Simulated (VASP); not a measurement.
# Hf4Te (Pm-3m) in VASP: notebook

Hf4Te is run at these levels: PBE; tasks: single point, relaxation of cell and atoms.

Program: VASP 6.6.1. These are calculated values, not measurements. Logs are shortened: lines on timing, memory, paths and dates and some standing lists are left out, and cuts for length are marked.

### Step 1. The cell of the first run

It takes space group Pm-3m (No. 221, cubic). The conventional cell has a = 5.207 Å, b = 5.207 Å, c = 5.207 Å, α = 90.00°, β = 90.00°, γ = 90.00°. Hf (site symmetry 4/mmm) has 2 Hf at 2.60 Å within 3.4 Å. Hf (site symmetry m-3m) has 6 Hf at 2.60 Å within 3.4 Å. Within 4.8 Å of Te (site symmetry m-3m) lie 20 Hf at 3.68 to 4.51 Å.

The cell was generated, and may not be a known phase.

### Step 2. Single point, PBE

INCAR

```
SYSTEM = Hf4Te
PREC = Accurate ; ENCUT = 500
EDIFF = 1E-6 ; ISMEAR = 0
SIGMA = 0.2 ; LREAL = .False.
LASPH = .True. ; NELM = 120
ALGO = Normal ; ISIF = 2
LWAVE = .False. ; LCHARG = .True.
GGA = PE ; LELF = .True.
LVHAR = .True. ; NBANDS = 31
GGA_COMPAT = .False.
```

KPOINTS

```
regular mesh
0
Gamma
  3 3 3
  0 0 0
```

POSCAR

```
Hf4Te
1.0
    5.2073772101      0.0000000000      0.0000000000
    0.0000000000      5.2073772101      0.0000000000
    0.0000000000      0.0000000000      5.2073772101
Hf Te
4 1
Direct
    0.0000000000      0.5000000000      0.5000000000
    0.5000000000      0.0000000000      0.5000000000
    0.5000000000      0.5000000000      0.0000000000
    0.5000000000      0.5000000000      0.5000000000
    0.0000000000      0.0000000000      0.0000000000
```

Potentials or basis: VASP PAW PBE potentials, release 64 (Hf_pv, Te).

Started as:

```bash
$ cat potpaw_PBE.64/Hf_pv/POTCAR potpaw_PBE.64/Te/POTCAR > POTCAR
$ mpirun -np 1 vasp_std > vasp.out
```

OUTCAR:

```text
SYSTEM = Hf4Te
   PREC = Accurate
   ENCUT = 500
   EDIFF = 1E-6
   ISMEAR = 0
   LREAL = .False.
   LASPH = .True.
   NELM = 120
   ISIF = 2
   GGA = PE

 ion  position               nearest neighbor table
   1  0.000  0.500  0.500-   4 2.60   4 2.60   2 3.68   5 3.68   3 3.68   5 3.68   2 3.68   5 3.68
                             5 3.68   2 3.68   3 3.68   3 3.68   3 3.68   2 3.68
   2  0.500  0.000  0.500-   4 2.60   4 2.60   1 3.68   5 3.68   3 3.68   5 3.68   1 3.68   3 3.68
                             3 3.68   3 3.68   1 3.68   5 3.68   5 3.68   1 3.68
   3  0.500  0.500  0.000-   4 2.60   4 2.60   1 3.68   5 3.68   1 3.68   2 3.68   2 3.68   2 3.68
                             5 3.68   2 3.68   1 3.68   5 3.68   1 3.68   5 3.68
   4  0.500  0.500  0.500-   1 2.60   2 2.60   3 2.60   3 2.60   2 2.60   1 2.60
   5  0.000  0.000  0.000-   1 3.68   2 3.68   3 3.68   1 3.68   2 3.68   1 3.68   3 3.68   1 3.68
                             2 3.68   3 3.68   2 3.68   3 3.68

  LATTYP: Found a simple cubic cell.
 ALAT       =     5.2073772101

  Lattice vectors:

 A1 = (   5.2073772101,   0.0000000000,   0.0000000000)
 A2 = (   0.0000000000,   5.2073772101,   0.0000000000)
 A3 = (   0.0000000000,   0.0000000000,   5.2073772101)

Analysis of symmetry for initial positions (statically):
=====================================================================
 Subroutine PRICEL returns:
 Original cell was already a primitive cell.

 Routine SETGRP: Setting up the symmetry group for a
 simple cubic supercell.

 Subroutine GETGRP returns: Found 48 space group operations
 (whereof 48 operations were pure point group operations)
 out of a pool of 48 trial point group operations.

The static configuration has the point symmetry O_h .

Analysis of symmetry for dynamics (positions and initial velocities):
=====================================================================
 Subroutine PRICEL returns:
 Original cell was already a primitive cell.

 Routine SETGRP: Setting up the symmetry group for a
 simple cubic supercell.

 Subroutine GETGRP returns: Found 48 space group operations
 (whereof 48 operations were pure point group operations)
 out of a pool of 48 trial point group operations.

The dynamic configuration has the point symmetry O_h .

 Subroutine INISYM returns: Found 48 space group operations
 (whereof 48 operations are pure point group operations),
 and found     1 'primitive' translations

----------------------------------------------------------------------------------------

                                     Primitive cell

  volume of cell :     141.2073

  direct lattice vectors                    reciprocal lattice vectors
     5.207377210  0.000000000  0.000000000     0.192035253  0.000000000  0.000000000
     0.000000000  5.207377210  0.000000000     0.000000000  0.192035253  0.000000000
     0.000000000  0.000000000  5.207377210     0.000000000  0.000000000  0.192035253

  length of vectors
     5.207377210  5.207377210  5.207377210     0.192035253  0.192035253  0.192035253

  position of ions in fractional coordinates (direct lattice)
     0.000000000  0.500000000  0.500000000
     0.500000000  0.000000000  0.500000000
     0.500000000  0.500000000  0.000000000
     0.500000000  0.500000000  0.500000000
     0.000000000  0.000000000  0.000000000

  ion indices of the primitive-cell ions
   primitive index   ion index
                 1           1
                 2           2
                 3           3
                 4           4
                 5           5

----------------------------------------------------------------------------------------

 KPOINTS: regular mesh

Automatic generation of k-mesh.
 Grid dimensions read from file:
 generate k-points for:    3    3    3

 Generating k-lattice:

  Cartesian coordinates                     Fractional coordinates (reciprocal lattice)
     0.064011751  0.000000000  0.000000000     0.333333333  0.000000000  0.000000000
     0.000000000  0.064011751  0.000000000     0.000000000  0.333333333  0.000000000
     0.000000000  0.000000000  0.064011751     0.000000000  0.000000000  0.333333333

  Length of vectors
     0.064011751  0.064011751  0.064011751

  Shift w.r.t. Gamma in fractional coordinates (k-lattice)
     0.000000000  0.000000000  0.000000000

 Subroutine IBZKPT returns following result:
 ===========================================

 Found      4 irreducible k-points:

 Following reciprocal coordinates:
            Coordinates               Weight
  0.000000  0.000000  0.000000      1.000000
  0.333333  0.000000  0.000000      6.000000
  0.333333  0.333333  0.000000     12.000000
  0.333333  0.333333  0.333333      8.000000
   k-points           NKPTS =      4   k-points in BZ     NKDIM =      4   number of bands    NBANDS=     31
   number of dos      NEDOS =    301   number of ions     NIONS =      5
   total plane-waves  NPLWV =  64000
   dimension x,y,z NGX =    40 NGY =   40 NGZ =   40
   dimension x,y,z NGXF=    80 NGYF=   80 NGZF=   80
   ions per type =               4   1
   NGX,Y,Z   is equivalent  to a cutoff of  12.77, 12.77, 12.77 a.u.
   NGXF,Y,Z  is equivalent  to a cutoff of  25.54, 25.54, 25.54 a.u.
 SYSTEM =  Hf4Te
   PREC   = accura    normal or accurate (medium, high low for compatibility)
   ISTART =      0    job   : 0-new  1-cont  2-samecut
   ICHARG =      2    charge: 1-file 2-atom 10-const
   ISPIN  =      1    spin polarized calculation?
   LNONCOLLINEAR =      F non collinear calculations
   LSORBIT =      F    spin-orbit coupling
   LASPH  =      T    aspherical Exc in radial PAW
   ENCUT  =  500.0 eV  36.75 Ry    6.06 a.u.   9.49  9.49  9.49*2*pi/ulx,y,z
   NELM   =    120;   NELMIN=  2; NELMDL= -5     # of ELM steps
   EDIFF  = 0.1E-05   stopping-criterion for ELM
   LREAL  =      F    real-space projection
   EDIFFG = 0.1E-04   stopping-criterion for IOM
   NSW    =      0    number of steps for IOM
   IBRION =     -1    ionic relax: 0-MD 1-quasi-New 2-CG
   NFREE  =      0    steps in history (QN), initial steepest desc. (CG)
   ISIF   =      2    stress and relaxation
   ISYM   =      2    0-nonsym 1-usesym 2-fastsym
   POTIM  = 0.5000    time-step for ionic-motion
   TEBEG  =    0.0;   TEEND  =   0.0 temperature during run
   PSTRESS=    0.0 pullay stress
   NELECT =      46.0000    total number of electrons
   NUPDOWN=      -1.0000    fix difference up-down
   EMIN   =  10.00;   EMAX   =-10.00  energy-range for DOS
   EFERMI =   0.00;   METHOD = LEGACY
   ISMEAR =     0;   SIGMA  =   0.20  broadening in eV -4-tet -1-fermi 0-gaus
   EFERMI_NEDOS =   21; number of points for ismear=-14 and -15
   IALGO  =     38    algorithm
   IMIX   =      4    mixing-type and parameters
     AMIX     =   0.40;   BMIX     =  1.00
     AMIX_MAG =   1.60;   BMIX_MAG =  1.00
  volume/ion in A,a.u.               =      28.24       190.58
  Fermi-wavevector in a.u.,A,eV,Ry     =   1.126441  2.128665 17.264012  1.268869
  Thomas-Fermi vector in A             =   2.263123
   LORBIT       =      0    0 simple, 1 ext, 2 COOP (PROOUT), +10 PAW based schemes
   GGA     = PE    functional components
   LHFCALC =     F    Hartree Fock is set to
   AEXX    =    0.0000 exact exchange contribution
   IVDW    =     0    specifies the selected vdW correction
   LEPSILON=     F    determine dielectric tensor
   LRPA    =     F    only Hartree local field effects (RPA)
 non-spin polarized calculation
 Gauss-broadening in eV      SIGMA  =   0.20
  energy-cutoff  :      500.00
  volume of cell :      141.21
 maximum number of plane-waves:      3695
 NGX is ok and might be reduce to    40

 number of electron      46.0000002 magnetization

 Free energy of the ion-electron system (eV)
  ---------------------------------------------------
  ext. energy  EPLUGINS =         0.00000000
  ---------------------------------------------------
  free energy    TOTEN  =       -37.09090164 eV

  energy without entropy =      -36.90946269  energy(sigma->0) =      -37.00018217

 E-fermi :   4.2916     XC(G=0): -10.0182

 val. band max:        4.1195791848   @ k =   0.3333   0.3333   0.3333
 cond. band min:       4.3573543544   @ k =   0.3333   0.0000   0.0000
 fundamental gap:      0.2377751696
 Fermi energy:         4.2916169619

 k-point     1 :       0.0000    0.0000    0.0000
  band No.  band energies     occupation
      1     -27.4542      2.00000
      2     -27.4542      2.00000
      3     -27.4542      2.00000
      4     -27.1333      2.00000
      5     -27.1333      2.00000
      6     -27.1333      2.00000
[... 23 lines left out ...]
     30       7.6329      0.00000
     31       7.6329      0.00000

 k-point     2 :       0.3333    0.0000    0.0000
  band No.  band energies     occupation
      1     -27.4359      2.00000
      2     -27.4359      2.00000
      3     -27.2119      2.00000
      4     -27.1390      2.00000
      5     -27.1390      2.00000
      6     -27.1339      2.00000
[... 23 lines left out ...]
     30       6.5494      0.00000
     31       6.6211      0.00000

 k-point     3 :       0.3333    0.3333    0.0000
  band No.  band energies     occupation
      1     -27.4162      2.00000
      2     -27.2074      2.00000
      3     -27.1813      2.00000
      4     -27.1641      2.00000
      5     -27.1400      2.00000
      6     -27.1311      2.00000
[... 23 lines left out ...]
     30       6.3794      0.00000
     31       6.6355      0.00000

 k-point     4 :       0.3333    0.3333    0.3333
  band No.  band energies     occupation
      1     -27.2054      2.00000
      2     -27.1829      2.00000
      3     -27.1829      2.00000
      4     -27.1261      2.00000
      5     -27.1261      2.00000
      6     -27.1199      2.00000
[... 23 lines left out ...]
     30       6.5148      0.00000
     31       6.5151      0.00000

------------------------ aborting loop because EDIFF is reached ----------------------------------------

  FORCE on cell =-STRESS in cart. coord.  units (eV):
  Direction    XX          YY          ZZ          XY          YZ          ZX
  --------------------------------------------------------------------------------------
  -------------------------------------------------------------------------------------
  Total        0.0962031      0.0962031      0.0962031      0.0000000     -0.0000000     -0.0000000
  in kB        1.0915473      1.0915473      1.0915473      0.0000000     -0.0000000     -0.0000000
  external PRESSURE =       1.0915473 kB  Pullay stress =       0.0000000 kB

 VOLUME and BASIS-vectors are now :
 -----------------------------------------------------------------------------
  energy-cutoff  :      500.00
  volume of cell :      141.21
      direct lattice vectors                 reciprocal lattice vectors
     5.207377210  0.000000000  0.000000000     0.192035253  0.000000000  0.000000000
     0.000000000  5.207377210  0.000000000     0.000000000  0.192035253  0.000000000
     0.000000000  0.000000000  5.207377210     0.000000000  0.000000000  0.192035253

 POSITION                                       TOTAL-FORCE (eV/Angst)
 -----------------------------------------------------------------------------------
      0.00000      2.60369      2.60369         0.000000      0.000000      0.000000
      2.60369      0.00000      2.60369         0.000000      0.000000      0.000000
      2.60369      2.60369      0.00000         0.000000      0.000000      0.000000
      2.60369      2.60369      2.60369         0.000000      0.000000      0.000000
      0.00000      0.00000      0.00000         0.000000      0.000000      0.000000
 -----------------------------------------------------------------------------------
    total drift:                               -0.000000     -0.000000     -0.000000

  FREE ENERGIE OF THE ION-ELECTRON SYSTEM (eV)
  ---------------------------------------------------
  free  energy   TOTEN  =       -37.0909016386 eV

  energy  without entropy=      -36.9094626928  energy(sigma->0) =      -37.00018217
```

It took 18 s on 1 thread of Intel Xeon (Emerald Rapids), shared host; peak memory 0.23 GiB.

Results:

| Property | Result |
| --- | --- |
| Free energy | -37.0909 eV |
| Pressure | 0.1 GPa |
| Band gap on the k mesh | zero (bands 23 and 24 overlap by 1.01 eV) |

Caveat: the k points lie up to 0.40 Å⁻¹ apart, too coarse for converged energies and pressures of a metal; spin-orbit coupling is left out, which moves the levels of the heavy elements.

### Step 3. Relaxation of cell and atoms, PBE

This run uses another cell than the first one, of 23.76 Å³/atom.

INCAR

```
SYSTEM = Hf4Te
PREC = Accurate ; ENCUT = 500
EDIFF = 1E-7 ; ISMEAR = 0
SIGMA = 0.2 ; LREAL = .FALSE.
LASPH = .TRUE. ; NELM = 120
ALGO = Normal ; ISIF = 3
LWAVE = .FALSE. ; LCHARG = .FALSE.
GGA = PE ; IBRION = 2
NSW = 36 ; EDIFFG = -0.08
GGA_COMPAT = .FALSE. ; NELMIN = 4
```

KPOINTS

```
Automatic mesh
0
G
  3 3 3
  0 0 0
```

Edit POSCAR of step 2 so:

```diff
@@ -2,5 +2,5 @@
 1.0
-    5.2073772101      0.0000000000      0.0000000000
-    0.0000000000      5.2073772101      0.0000000000
-    0.0000000000      0.0000000000      5.2073772101
+    4.9156974700      0.0000000000      0.0000000000
+    0.0000000000      4.9156974700      0.0000000000
+    0.0000000000      0.0000000000      4.9156974700
 Hf Te
```

Potentials or basis: VASP PAW PBE potentials, release 64 (Hf_pv, Te).

Started as:

```bash
$ cat potpaw_PBE.64/Hf_pv/POTCAR potpaw_PBE.64/Te/POTCAR > POTCAR
$ mpirun -np 1 vasp_std > vasp.out
```

Wall time 36 s (1 thread of Intel Xeon 8481C, shared host); peak memory 0.21 GiB.

It converged, with:

```
Free energy                           : -37.0862 eV
Relaxed volume                        : 28.29 Å³/atom
Relaxed cell                          : a = 5.210 Å, b = 5.210 Å, c = 5.210 Å, α = 90.00°, β = 90.00°, γ = 90.00°
Space group after relaxing (to 0.1 Å) : Pm-3m (No. 221)
Energy gained by relaxing             : 169.7 meV/atom
Ionic steps                           : 3
Pressure after relaxing               : 0.0 GPa
Band gap on the k mesh                : zero (bands 23 and 24 overlap by 1.01 eV)
```

Step by step:
| step | energy change (eV) | largest force (eV/Å) | pressure (GPa) | volume (Å³) |
| --- | --- | --- | --- | --- |
| 1 | 0.0000 | 0.0000 | 13.74 | 118.78 |
| 2 | -0.5755 | 0.0000 | -5.05 | 157.36 |
| 3 | -0.8483 | 0.0000 | -0.01 | 141.46 |

Final structure:
```yaml
crystal:
  lattice:
    - [5.21050, 0.00000, 0.00000]
    - [0.00000, 5.21050, 0.00000]
    - [0.00000, 0.00000, 5.21050]
  atoms:
    - { symbol: Hf, position: [0.00000, 0.50000, 0.50000] }
    - { symbol: Hf, position: [0.50000, 0.00000, 0.50000] }
    - { symbol: Hf, position: [0.50000, 0.50000, 0.00000] }
    - { symbol: Hf, position: [0.50000, 0.50000, 0.50000] }
    - { symbol: Te, position: [0.00000, 0.00000, 0.00000] }
```

Levels at points of the mesh, in eV from the Fermi level:
| k point | band 19 | band 20 | band 21 | band 22 | band 23 | band 24 | band 25 | band 26 | band 27 |
| --- | --- | --- | --- | --- | --- | --- | --- | --- | --- |
| (0.00, 0.00, 0.00) | -2.63 | -2.63 | -2.29 | -2.29 | -0.89 | -0.89 | -0.52 | 1.43 | 1.43 |

Caveat: the k points lie up to 0.40 Å⁻¹ apart in the final cell, too coarse for converged energies and pressures of a metal; the volume moved by over 15 % at a fixed basis, so the end points are rough; spin-orbit coupling is left out, which moves the levels of the heavy elements.

The gap in the log of VASP goes by the Fermi energy; the results here count the filled bands.